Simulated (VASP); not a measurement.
Crystal: SiAu3.

```
Si Au
1.0
     0.00000    3.28573    3.28573
     3.28573    0.00000    3.28573
     3.28573    3.28573    0.00000
Si Au
1 3
Direct
  0.00000 0.00000 0.00000
  0.25000 0.25000 0.25000
  0.75000 0.75000 0.75000
  0.50000 0.50000 0.50000
```

Base run:

| Property | Result |
| --- | --- |
| Program | VASP 6.6.1 |
| Functional | revPBE |
| Potentials or basis | VASP PAW PBE potentials, release 64 (Si, Au) |
| Cutoff | 500 eV |
| k mesh | 6 × 6 × 6 |
| Occupations | methfessel-paxton, width 0.1 eV |
| Spin | no spin polarisation |

Its results: band gap on the k mesh zero (an odd number of electrons rules out a gap without spin polarisation); pressure 1.0 GPa.

After a change of settings the same cell gave: band gap on the k mesh zero (an odd number of electrons rules out a gap without spin polarisation); pressure 1.8 GPa. Which change was it?
A. functional from revPBE to PBEsol
B. functional from revPBE to LDA; potentials or basis from VASP PAW PBE potentials, release 64 (Si, Au) to VASP PAW LDA potentials, release 64 (Si, Au)
C. functional from revPBE to RPBE

C.

Caveats: the PAW data sets were made with another functional, which shifts forces and pressure a little; spin-orbit coupling is left out, which moves the levels of the heavy elements.

Wall-clock times with 4 atoms in the input: PBEsol single point, 16 s; LDA single point, 20 s; RPBE single point, 25 s; revPBE single point, 27 s. They ran on one MPI rank of Intel Xeon 8481C. Launch command: `mpirun -np 1 vasp_std > vasp.out`. Each time covers all that its run computed. The hosts were shared with other jobs, which can slow a run.
